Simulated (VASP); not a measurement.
# Zn in VASP: single point with PBEsol

Aim: the single point of Zn with PBEsol.

All numbers are computed with VASP 6.6.1; they aren't measurements. Logs are shortened: lines on timing, memory, paths and dates and some standing lists are left out, and cuts for length are marked.

## 1. The cell of the first run

The cell holds a sublattice, 3 atoms: a = 3.934 Å, b = 3.934 Å, c = 3.934 Å, α = 90.00°, β = 90.00°, γ = 90.00°.

## 2. Single point, PBEsol

File INCAR:

```
SYSTEM = Zn
PREC = Accurate
ENCUT = 400
EDIFF = 1E-6
ISMEAR = 0
SIGMA = 0.1
LREAL = .False.
LASPH = .True.
NELM = 120
ALGO = Normal
ISIF = 2
LWAVE = .False.
LCHARG = .False.
GGA = PS
NBANDS = 25
GGA_COMPAT = .False.
```

File KPOINTS:

```
Automatic mesh
0
Gamma
  8 8 8
  0 0 0
```

File POSCAR:

```
Zn
1.0
    3.9340000000      0.0000000000      0.0000000000
    0.0000000000      3.9340000000      0.0000000000
    0.0000000000      0.0000000000      3.9340000000
Zn
3
Direct
    0.0000000000      0.5000000000      0.5000000000
    0.5000000000      0.0000000000      0.5000000000
    0.5000000000      0.5000000000      0.0000000000
```

Potentials or basis: VASP PAW PBE potentials, release 64 (Zn).

Command:

```console
> cat potpaw_PBE.64/Zn/POTCAR > POTCAR
> mpirun -np 1 vasp_std > vasp.out
```

OUTCAR:

```text
SYSTEM = Zn
   PREC = Accurate
   ENCUT = 400
   EDIFF = 1E-6
   ISMEAR = 0
   LREAL = .False.
   LASPH = .True.
   NELM = 120
   ISIF = 2
   GGA = PS

 ion  position               nearest neighbor table
   1  0.000  0.500  0.500-   2 2.78   3 2.78   3 2.78   2 2.78   2 2.78   3 2.78   3 2.78   2 2.78

   2  0.500  0.000  0.500-   1 2.78   3 2.78   3 2.78   1 2.78   3 2.78   3 2.78   1 2.78   1 2.78

   3  0.500  0.500  0.000-   1 2.78   2 2.78   1 2.78   2 2.78   2 2.78   2 2.78   1 2.78   1 2.78

  LATTYP: Found a simple cubic cell.
 ALAT       =     3.9340000000

  Lattice vectors:

 A1 = (   3.9340000000,   0.0000000000,   0.0000000000)
 A2 = (   0.0000000000,   3.9340000000,   0.0000000000)
 A3 = (   0.0000000000,   0.0000000000,   3.9340000000)

Analysis of symmetry for initial positions (statically):
=====================================================================
 Subroutine PRICEL returns:
 Original cell was already a primitive cell.

 Routine SETGRP: Setting up the symmetry group for a
 simple cubic supercell.

 Subroutine GETGRP returns: Found 48 space group operations
 (whereof 48 operations were pure point group operations)
 out of a pool of 48 trial point group operations.

The static configuration has the point symmetry O_h .

Analysis of symmetry for dynamics (positions and initial velocities):
=====================================================================
 Subroutine PRICEL returns:
 Original cell was already a primitive cell.

 Routine SETGRP: Setting up the symmetry group for a
 simple cubic supercell.

 Subroutine GETGRP returns: Found 48 space group operations
 (whereof 48 operations were pure point group operations)
 out of a pool of 48 trial point group operations.

The dynamic configuration has the point symmetry O_h .

 Subroutine INISYM returns: Found 48 space group operations
 (whereof 48 operations are pure point group operations),
 and found     1 'primitive' translations

----------------------------------------------------------------------------------------

                                     Primitive cell

  volume of cell :      60.8840

  direct lattice vectors                    reciprocal lattice vectors
     3.934000000  0.000000000  0.000000000     0.254194204  0.000000000  0.000000000
     0.000000000  3.934000000  0.000000000     0.000000000  0.254194204  0.000000000
     0.000000000  0.000000000  3.934000000     0.000000000  0.000000000  0.254194204

[... 84 lines left out ...]
   NELM   =    120;   NELMIN=  2; NELMDL= -5     # of ELM steps
   EDIFF  = 0.1E-05   stopping-criterion for ELM
   LREAL  =      F    real-space projection
   EDIFFG = 0.1E-04   stopping-criterion for IOM
   NSW    =      0    number of steps for IOM
   IBRION =     -1    ionic relax: 0-MD 1-quasi-New 2-CG
   NFREE  =      0    steps in history (QN), initial steepest desc. (CG)
   ISIF   =      2    stress and relaxation
   ISYM   =      2    0-nonsym 1-usesym 2-fastsym
   POTIM  = 0.5000    time-step for ionic-motion
   TEBEG  =    0.0;   TEEND  =   0.0 temperature during run
   PSTRESS=    0.0 pullay stress
   NELECT =      36.0000    total number of electrons
   NUPDOWN=      -1.0000    fix difference up-down
   EMIN   =  10.00;   EMAX   =-10.00  energy-range for DOS
   EFERMI =   0.00;   METHOD = LEGACY
   ISMEAR =     0;   SIGMA  =   0.10  broadening in eV -4-tet -1-fermi 0-gaus
   EFERMI_NEDOS =   21; number of points for ismear=-14 and -15
   IALGO  =     38    algorithm
   IMIX   =      4    mixing-type and parameters
     AMIX     =   0.40;   BMIX     =  1.00
     AMIX_MAG =   1.60;   BMIX_MAG =  1.00
  volume/ion in A,a.u.               =      20.29       136.96
  Fermi-wavevector in a.u.,A,eV,Ry     =   1.374067  2.596611 25.688625  1.888061
  Thomas-Fermi vector in A             =   2.499527
   LORBIT       =      0    0 simple, 1 ext, 2 COOP (PROOUT), +10 PAW based schemes
   GGA     = PS    functional components
   LHFCALC =     F    Hartree Fock is set to
   AEXX    =    0.0000 exact exchange contribution
   IVDW    =     0    specifies the selected vdW correction
   LEPSILON=     F    determine dielectric tensor
   LRPA    =     F    only Hartree local field effects (RPA)
 non-spin polarized calculation
 Gauss-broadening in eV      SIGMA  =   0.10
  energy-cutoff  :      400.00
  volume of cell :       60.88
 maximum number of plane-waves:      1141
 NGX is ok and might be reduce to    28

 number of electron      36.0000011 magnetization

 Free energy of the ion-electron system (eV)
  ---------------------------------------------------
  ext. energy  EPLUGINS =         0.00000000
  ---------------------------------------------------
  free energy    TOTEN  =        -3.82368517 eV

  energy without entropy =       -3.81437489  energy(sigma->0) =       -3.81903003

 E-fermi :   0.9784     XC(G=0): -10.1327

 val. band max:        0.9710490292   @ k =   0.5000   0.2500   0.2500
 cond. band min:       1.0089872325   @ k =   0.2500   0.1250   0.1250
 fundamental gap:      0.0379382033
 Fermi energy:         0.9784232169

 k-point     1 :       0.0000    0.0000    0.0000
  band No.  band energies     occupation
      1      -7.7273      2.00000
      2      -6.5944      2.00000
      3      -6.5944      2.00000
      4      -6.5944      2.00000
      5      -6.5329      2.00000
      6      -6.4111      2.00000
[... 661 lines left out ...]
     24       9.2483      0.00000
     25      10.3765      0.00000

 [... further k-points ...]

------------------------ aborting loop because EDIFF is reached ----------------------------------------

  FORCE on cell =-STRESS in cart. coord.  units (eV):
  Direction    XX          YY          ZZ          XY          YZ          ZX
  --------------------------------------------------------------------------------------
  -------------------------------------------------------------------------------------
  Total       -3.0207097     -3.0207097     -3.0207097     -0.0000000      0.0000000      0.0000000
  in kB      -79.4907347    -79.4907347    -79.4907347     -0.0000000      0.0000000      0.0000000
  external PRESSURE =     -79.4907347 kB  Pullay stress =       0.0000000 kB

 VOLUME and BASIS-vectors are now :
 -----------------------------------------------------------------------------
  energy-cutoff  :      400.00
  volume of cell :       60.88
      direct lattice vectors                 reciprocal lattice vectors
     3.934000000  0.000000000  0.000000000     0.254194204  0.000000000  0.000000000
     0.000000000  3.934000000  0.000000000     0.000000000  0.254194204  0.000000000
     0.000000000  0.000000000  3.934000000     0.000000000  0.000000000  0.254194204

 POSITION                                       TOTAL-FORCE (eV/Angst)
 -----------------------------------------------------------------------------------
      0.00000      1.96700      1.96700         0.000000      0.000000      0.000000
      1.96700      0.00000      1.96700         0.000000      0.000000      0.000000
      1.96700      1.96700      0.00000         0.000000      0.000000      0.000000
 -----------------------------------------------------------------------------------
    total drift:                                0.000000      0.000000      0.000000

  FREE ENERGIE OF THE ION-ELECTRON SYSTEM (eV)
  ---------------------------------------------------
  free  energy   TOTEN  =        -3.8236851727 eV

  energy  without entropy=       -3.8143748879  energy(sigma->0) =       -3.81903003
```

stdout:

```text
POSCAR found type information on POSCAR Zn
 POSCAR found :  1 types and       3 ions
 scaLAPACK will be used
 -----------------------------------------------------------------------------
|                                                                             |
|                                                                             |
|     You enforced a specific xc type in the INCAR file but a different       |
|     I HOPE YOU KNOW WHAT YOU ARE DOING!                                     |
|                                                                             |
 -----------------------------------------------------------------------------

 LDA part: xc-table for (Slater+PW92), standard interpolation
 POSCAR, INCAR and KPOINTS ok, starting setup
 FFT: planning ... GRIDC
 FFT: planning ... GRID_SOFT
 FFT: planning ... GRID
 WAVECAR not read
 entering main loop
```

It used 41 s of CPU time on 1 thread of Intel Xeon 8481C, with other jobs on the host.

Results:

| Quantity | Value |
| --- | --- |
| Free energy | -3.8237 eV |
| Pressure | -7.9 GPa |
| Band gap on the k mesh | zero (bands 18 and 19 overlap by 4.20 eV) |

Caveat: the PAW data sets were made with another functional, which shifts forces and pressure a little.

The gap in the log of VASP goes by the Fermi energy; the results here count the filled bands.